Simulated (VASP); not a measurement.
Wanted: the native input for a VASP 6.6.1 run.

```yaml
Task: single point
Functional: PBE
Potentials_or_basis: VASP PAW PBE potentials, release 64 (Si, N, Al)
Cutoff: 520 eV
k_mesh: 1 × 1 × 1
Occupations: fermi-dirac, width 0.01 eV
Spin: collinear spin
Starting_moments: "[0.01, 0.02, 0.0, 0.01, 0.0, 0.01, 0.02, 0.03, 0.0, 0.01, 0.0, 0.0, 0.0, 0.0, 0.0, 0.01, 0.01, 0.0, 0.0, 0.01, 0.0, 0.0, 0.02, 0.0, 0.0, 0.02, 0.01, 0.0, 0.07] μB"
Fixed_moment: 1 μB
Dipole_correction: no
Further_INCAR_settings: ALGO = Normal; EDIFF = 1e-06; NBANDS = 90
```

The structure of AlSi12N16 (a cell with a defect) lies in POSCAR:

```
AlSi12N16
1.0
    7.6633883300      0.0000000000      0.0000000000
   -3.8316941700      6.6366889800      0.0000000000
    0.0000000000      0.0000000000      5.8522780000
Si N Al
12 16 1
Direct
    0.2329332314      0.8441980658      0.3707214524
    0.4076234845      0.2264763355      0.1329413948
    0.8225987490      0.5895915888      0.1236632983
    0.1771376976      0.4187291296      0.3705123031
    0.5973990702      0.7719407999      0.3706038913
    0.7722611742      0.1766023696      0.1209209474
    0.2315462617      0.8109334363      0.8711891335
    0.4087084641      0.2270882370      0.6070296045
    0.8224095562      0.5889227312      0.6173291836
    0.1793756629      0.4084776322      0.8706623301
    0.6053062464      0.7766457062      0.8704248158
    0.7728837022      0.1764195977      0.6208027028
    0.3373901265      0.6833939354      0.3708043261
    0.6660354462      0.3304935649      0.1274754890
    0.9663706643      0.6741275677      0.3706491729
    0.2620615243      0.9626551763      0.1026967618
    0.6672607469      0.6986996097      0.1202984547
    0.3267042394      0.3034285630      0.3702380509
    0.0356137622      0.3393984571      0.1181712489
    0.7245444656      0.0362707972      0.3709145396
    0.3416756756      0.6655344274      0.8710854132
    0.6665121660      0.3300392721      0.6134852104
    0.9621652969      0.6517376380      0.8703462139
    0.2607732515      0.9627651709      0.6393131017
    0.6647157052      0.6956916339      0.6206588272
    0.3262796222      0.2880559878      0.8699817404
    0.0359262527      0.3404313517      0.6229722853
    0.6728558167      0.0339250492      0.8707711766
    0.0445284614      0.0001244597     -0.1374020510
```

The input as run:

INCAR

```
  PREC = Accurate
  ENCUT = 520
  EDIFF = 1E-6
  ISMEAR = -1
  SIGMA = 0.01
  LREAL = F
  LASPH = T
  NELM = 200
  ALGO = Normal
  ISIF = 2
  LWAVE = F
  LCHARG = F
  ISPIN = 2
  MAGMOM = 0.01 0.02 0 0.01 0 0.01 0.02 0.03 0 0.01 0 0 0 0 0 0.01 0.01 0 0 0.01 0 0 0.02 0 0 0.02 0.01 0 0.07
  LORBIT = 11
  NUPDOWN = 1.0
  GGA = PE
  NBANDS = 90
  GGA_COMPAT = F
```

KPOINTS

```
regular mesh
0
Gamma
  1 1 1
```

Potentials or basis: VASP PAW PBE potentials, release 64 (Si, N, Al).

Run with:

```bash
$ cat potpaw_PBE.64/Si/POTCAR potpaw_PBE.64/N/POTCAR potpaw_PBE.64/Al/POTCAR > POTCAR
$ mpirun -np 1 vasp_gam > vasp.out
```

Results of the run:

```json
{
 "Pressure": "4.7 GPa",
 "Largest force": "0.048 eV/Å",
 "Net moment": "1.00 μB per cell",
 "Site moments": "Si +0.08, +0.03, +0.00, +0.04 (each value once); N -0.00, +0.01, +0.03, +0.00 (each value once); Al +0.03 μB",
 "Valence electrons inside the program's atomic spheres": "Si 1.59, 1.60, 1.62, 1.61, 1.67, 1.63, 1.64 (each value once); N 3.91, 3.97, 3.94, 3.93, 3.98, 3.92 (each value once); Al 0.82"
}
```

Caveat: the k points lie up to 1.07 Å⁻¹ apart; the total moment is fixed, so each spin has its own Fermi level.

It took 2.8 min on 1 thread of Intel(R) Xeon(R) Platinum 8259CL CPU @ 2.50GHz (Skylake/Cascade Lake), on a shared host, peak memory 0.54 GiB.
